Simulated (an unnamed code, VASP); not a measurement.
## SiO2: VASP beside the unnamed code

```
Si O
1.0
    -2.28878    2.47870    3.62898
     2.32316   -2.47029    3.64668
     2.38930    2.57081   -3.62326
Si O
2 4
Direct
  0.00053 0.99013 0.99475
  0.74662 0.24476 0.49584
  0.97737 0.63828 0.85350
  0.37650 0.22049 0.34607
  0.76500 0.13014 0.14637
  0.88399 0.02620 0.66348
```

Change from the starting cell: all atoms moved at random (sigma 0.03 Å a component), cell strained at random (sigma 0.05).

Alike in both runs: task single point; functional PBE; k mesh 6 × 6 × 6; occupations gaussian, width 0.05 eV; no spin polarisation.

```csv
,VASP,unnamed code
version,VASP 6.6.1,unnamed code
potentials or method,"VASP PAW PBE potentials, release 64 (Si, O)","scalar-relativistic, plane waves, PAW"
plane-wave cutoff (eV),600,420
valence electrons in the cell,32,32
```

|  | VASP | unnamed code | unnamed code less VASP |
| --- | --- | --- | --- |
| gap on the k mesh at the Fermi level (eV) | 5.93 | 5.93 | -0.002 |
| least direct gap on the mesh (eV) | 5.93 | 5.93 | -0.002 |
| pressure (GPa) | 11.9 | 12.1 | +0.16 |
| traceless stress, the component that is largest in VASP (GPa) | -9.02 | -8.99 | +0.029 |
| rms of the force components (eV/Å) | 2.683 | 2.680 | -0.0025 |

Atom by atom the forces differ by 0.022 eV/Å (rms over components).

How long it took:

- unnamed code: 8.3 s of wall time on 2 threads of an Arm Neoverse V2, started by `dft run input.yaml --threads 2 --pin off --max-ram 5120MiB --backend cpu --events-out ev --progress --plain --runs-dir out`.

Each run was timed once on a host shared with other jobs, which can slow it. A run may also have computed things that aren't shown. The unnamed code was a development build. These times show the scale of the cost.
